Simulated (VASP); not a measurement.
# Si3B4 (R-3m) in VASP: single point with PBE

Aim: the single point of Si3B4 with PBE.

Everything below comes from runs of VASP 6.6.1. Logs are shortened: lines on timing, memory, paths and dates and some standing lists are left out, and cuts for length are marked.

## 1. The cell of the first run

The structure is trigonal, space group R-3m (No. 166). The conventional cell has a = 2.962 Å, b = 2.962 Å, c = 25.925 Å, α = 90.00°, β = 90.00°, γ = 120.00°. Within 3.1 Å of Si (site symmetry -3m) lie 6 B at 2.17 Å and 12 Si at 2.96 to 3.08 Å. Within 2.8 Å of Si (site symmetry 3m) lie 9 B at 2.11 to 2.57 Å. Within 2.4 Å of B (site symmetry 3m) lie 3 B at 1.74 Å and 3 Si at 2.34 Å. Within 2.8 Å of B (site symmetry 3m) lie 6 Si at 2.11 to 2.17 Å.

The cell was generated, and may not be a known phase.

## 2. Single point, PBE

Input file INCAR:

```
PREC = Accurate
ENCUT = 500
EDIFF = 1E-6
ISMEAR = 0
SIGMA = 0.2
LREAL = F
LASPH = T
NELM = 120
ALGO = Normal
ISIF = 2
LWAVE = F
LCHARG = F
GGA = PE
NBANDS = 21
GGA_COMPAT = F
```

Input file KPOINTS:

```
Automatic mesh
0
Gamma
  6 6 6
```

Input file POSCAR:

```
Si3B4
1.0
    1.4812139981      0.8551793020      8.6417553836
   -1.4812139981      0.8551793020      8.6417553836
    0.0000000000     -1.7103585996      8.6417553840
Si B
3 4
Direct
    0.0000000000      0.0000000000      0.0000000000
    0.4322509589      0.4322509589      0.4322509589
    0.5677490411      0.5677490411      0.5677490411
    0.1606279018      0.1606279018      0.1606279018
    0.8393720982      0.8393720982      0.8393720982
    0.2817536846      0.2817536846      0.2817536846
    0.7182463154      0.7182463154      0.7182463154
```

Potentials or basis: VASP PAW PBE potentials, release 64 (Si, B).

Run with:

```bash
$ cat potpaw_PBE.64/Si/POTCAR potpaw_PBE.64/B/POTCAR > POTCAR
$ mpirun -np 1 vasp_std > vasp.out
```

OUTCAR:

```text
PREC = Accurate
   ENCUT = 500
   EDIFF = 1E-6
   ISMEAR = 0
   LREAL = F
   LASPH = T
   NELM = 120
   ISIF = 2
   GGA = PE

 ion  position               nearest neighbor table
   1  0.000  0.000  0.000-   7 2.17   6 2.17   7 2.17   7 2.17   6 2.17   6 2.17   2 3.08   3 3.08
                             2 3.08   3 3.08   2 3.08   3 3.08
   2  0.432  0.432  0.432-   7 2.11   7 2.11   7 2.11   4 2.34   4 2.34   4 2.34   5 2.57   5 2.57
                             5 2.57   1 3.08   1 3.08   1 3.08
   3  0.568  0.568  0.568-   6 2.11   6 2.11   6 2.11   5 2.34   5 2.34   5 2.34   4 2.57   4 2.57
                             4 2.57   1 3.08   1 3.08   1 3.08
   4  0.161  0.161  0.161-   5 1.74   5 1.74   5 1.74   2 2.34   2 2.34   2 2.34   3 2.57   3 2.57
                             3 2.57
   5  0.839  0.839  0.839-   4 1.74   4 1.74   4 1.74   3 2.34   3 2.34   3 2.34   2 2.57   2 2.57
                             2 2.57
   6  0.282  0.282  0.282-   3 2.11   3 2.11   3 2.11   1 2.17   1 2.17   1 2.17
   7  0.718  0.718  0.718-   2 2.11   2 2.11   2 2.11   1 2.17   1 2.17   1 2.17

  LATTYP: Found a trigonal (rhomboedric) cell.
 ALAT       =     8.8093849193
 COS(alpha) =     0.9434575741

  Lattice vectors:

 A1 = (   1.4812139981,   0.8551793020,   8.6417553836)
 A2 = (  -1.4812139981,   0.8551793020,   8.6417553836)
 A3 = (   0.0000000000,  -1.7103585996,   8.6417553840)

Analysis of symmetry for initial positions (statically):
=====================================================================
 Subroutine PRICEL returns:
 Original cell was already a primitive cell.

 Routine SETGRP: Setting up the symmetry group for a
 trigonal (rhombohedral) supercell.

 Subroutine GETGRP returns: Found 12 space group operations
 (whereof 12 operations were pure point group operations)
 out of a pool of 12 trial point group operations.

The static configuration has the point symmetry D_3d.

Analysis of symmetry for dynamics (positions and initial velocities):
=====================================================================
 Subroutine PRICEL returns:
 Original cell was already a primitive cell.

 Routine SETGRP: Setting up the symmetry group for a
 trigonal (rhombohedral) supercell.

 Subroutine GETGRP returns: Found 12 space group operations
 (whereof 12 operations were pure point group operations)
 out of a pool of 12 trial point group operations.

The dynamic configuration has the point symmetry D_3d.

 Subroutine INISYM returns: Found 12 space group operations
[... 110 lines left out ...]
   NSW    =      0    number of steps for IOM
   IBRION =     -1    ionic relax: 0-MD 1-quasi-New 2-CG
   NFREE  =      0    steps in history (QN), initial steepest desc. (CG)
   ISIF   =      2    stress and relaxation
   ISYM   =      2    0-nonsym 1-usesym 2-fastsym
   POTIM  = 0.5000    time-step for ionic-motion
   TEBEG  =    0.0;   TEEND  =   0.0 temperature during run
   PSTRESS=    0.0 pullay stress
   NELECT =      24.0000    total number of electrons
   NUPDOWN=      -1.0000    fix difference up-down
   EMIN   =  10.00;   EMAX   =-10.00  energy-range for DOS
   EFERMI =   0.00;   METHOD = LEGACY
   ISMEAR =     0;   SIGMA  =   0.20  broadening in eV -4-tet -1-fermi 0-gaus
   EFERMI_NEDOS =   21; number of points for ismear=-14 and -15
   IALGO  =     38    algorithm
   IMIX   =      4    mixing-type and parameters
     AMIX     =   0.40;   BMIX     =  1.00
     AMIX_MAG =   1.60;   BMIX_MAG =  1.00
  volume/ion in A,a.u.               =       9.38        63.32
  Fermi-wavevector in a.u.,A,eV,Ry     =   1.170404  2.211743 18.637884  1.369846
  Thomas-Fermi vector in A             =   2.306863
   LORBIT       =      0    0 simple, 1 ext, 2 COOP (PROOUT), +10 PAW based schemes
   GGA     = PE    functional components
   LHFCALC =     F    Hartree Fock is set to
   AEXX    =    0.0000 exact exchange contribution
   IVDW    =     0    specifies the selected vdW correction
   LEPSILON=     F    determine dielectric tensor
   LRPA    =     F    only Hartree local field effects (RPA)
 non-spin polarized calculation
 Gauss-broadening in eV      SIGMA  =   0.20
  energy-cutoff  :      500.00
  volume of cell :       65.68
 maximum number of plane-waves:      1711
   NGX = 33   NGY = 33   NGZ = 33

 number of electron      24.0000001 magnetization

 Free energy of the ion-electron system (eV)
  ---------------------------------------------------
  ext. energy  EPLUGINS =         0.00000000
  ---------------------------------------------------
  free energy    TOTEN  =       -39.52612312 eV

  energy without entropy =      -39.48693547  energy(sigma->0) =      -39.50652930

 E-fermi :   9.6933     XC(G=0): -11.8823

 val. band max:        9.6685861869   @ k =   0.5000  -0.0000  -0.0000
 cond. band min:       9.6955385647   @ k =   0.5000   0.5000   0.1667
 fundamental gap:      0.0269523778
 Fermi energy:         9.6933159903

 k-point     1 :       0.0000    0.0000    0.0000
  band No.  band energies     occupation
      1      -5.9282      2.00000
      2      -4.1411      2.00000
      3      -3.9856      2.00000
      4       1.1051      2.00000
      5       1.2412      2.00000
      6       8.0260      2.00000
[... 565 lines left out ...]
     20      16.6897      0.00000
     21      18.4262      0.00000

 [... further k-points ...]

------------------------ aborting loop because EDIFF is reached ----------------------------------------

  FORCE on cell =-STRESS in cart. coord.  units (eV):
  Direction    XX          YY          ZZ          XY          YZ          ZX
  --------------------------------------------------------------------------------------
  -------------------------------------------------------------------------------------
  Total       -0.0567457     -0.0567457      0.1998332      0.0000000      0.0000000      0.0000000
  in kB       -1.3842523     -1.3842523      4.8747228      0.0000000      0.0000000      0.0000000
  external PRESSURE =       0.7020727 kB  Pullay stress =       0.0000000 kB

 VOLUME and BASIS-vectors are now :
 -----------------------------------------------------------------------------
  energy-cutoff  :      500.00
  volume of cell :       65.68
      direct lattice vectors                 reciprocal lattice vectors
     1.481213998  0.855179302  8.641755384     0.337560947  0.194890904  0.038572410
    -1.481213998  0.855179302  8.641755384    -0.337560947  0.194890904  0.038572410
     0.000000000 -1.710358600  8.641755384     0.000000000 -0.389781807  0.038572410

 POSITION                                       TOTAL-FORCE (eV/Angst)
 -----------------------------------------------------------------------------------
      0.00000      0.00000      0.00000         0.000000     -0.000000     -0.000000
      0.00000      0.00000     11.20622         0.000000     -0.000000     -0.026712
      0.00000      0.00000     14.71904         0.000000      0.000000      0.026712
      0.00000      0.00000      4.16432         0.000000     -0.000000     -0.061594
      0.00000      0.00000     21.76095         0.000000      0.000000      0.061594
      0.00000      0.00000      7.30454         0.000000      0.000000      0.005415
      0.00000      0.00000     18.62073         0.000000     -0.000000     -0.005415
 -----------------------------------------------------------------------------------
    total drift:                               -0.000000     -0.000000     -0.000000

  FREE ENERGIE OF THE ION-ELECTRON SYSTEM (eV)
  ---------------------------------------------------
  free  energy   TOTEN  =       -39.5261231235 eV

  energy  without entropy=      -39.4869354672  energy(sigma->0) =      -39.50652930
```

OSZICAR:

```text
N       E                     dE             d eps       ncg     rms          rms(c)
DAV:   1     0.330559187923E+02    0.33056E+02   -0.10387E+04  1344   0.970E+02
DAV:   2    -0.393442852768E+02   -0.72400E+02   -0.69485E+02  1711   0.166E+02
DAV:   3    -0.420075528935E+02   -0.26633E+01   -0.26343E+01  1795   0.275E+01
DAV:   4    -0.420248310228E+02   -0.17278E-01   -0.17221E-01  1716   0.241E+00
DAV:   5    -0.420249455311E+02   -0.11451E-03   -0.11446E-03  1717   0.176E-01    0.995E+00
DAV:   6    -0.397124535139E+02    0.23125E+01   -0.42326E+00  1528   0.933E+00    0.479E+00
DAV:   7    -0.395319189582E+02    0.18053E+00   -0.11316E+00  1650   0.512E+00    0.140E+00
DAV:   8    -0.395288075574E+02    0.31114E-02   -0.10061E-01  1741   0.189E+00    0.685E-01
DAV:   9    -0.395263737333E+02    0.24338E-02   -0.15734E-02  1781   0.748E-01    0.314E-01
DAV:  10    -0.395262556396E+02    0.11809E-03   -0.34873E-03  1723   0.395E-01    0.133E-01
DAV:  11    -0.395261218909E+02    0.13375E-03   -0.80822E-04  1637   0.173E-01    0.800E-02
DAV:  12    -0.395261232067E+02   -0.13159E-05   -0.94887E-05  1720   0.553E-02    0.741E-03
DAV:  13    -0.395261231235E+02    0.83212E-07   -0.55691E-06  1754   0.148E-02
   1 F= -.39526123E+02 E0= -.39506529E+02  d E =-.391877E-01
```

stdout:

```text
POSCAR found type information on POSCAR SiB
 POSCAR found :  2 types and       7 ions
 scaLAPACK will be used
 LDA part: xc-table for (Slater+PW92), standard interpolation
 POSCAR, INCAR and KPOINTS ok, starting setup
 FFT: planning ... GRIDC
 FFT: planning ... GRID_SOFT
 FFT: planning ... GRID
 WAVECAR not read
 entering main loop
```

Run time: 4.8 min. Hardware: 1 thread of Intel Xeon (Emerald Rapids), shared host; peak memory 0.51 GiB.

What came out:

```
Free energy            : -39.5261 eV
Pressure               : 0.1 GPa
Largest force          : 0.062 eV/Å
Band gap on the k mesh : zero (bands 12 and 13 overlap by 3.97 eV)
```

Forces on the atoms (eV/Å):
```
Si   0.000  0.000  0.000
Si   0.000  0.000 -0.027
Si   0.000  0.000  0.027
B    0.000  0.000 -0.062
B    0.000  0.000  0.062
B    0.000  0.000  0.005
B    0.000  0.000 -0.005
```

Caveat: the k points lie up to 0.41 Å⁻¹ apart, too coarse for converged energies and pressures of a metal.

The gap in the log of VASP goes by the Fermi energy; the results here count the filled bands.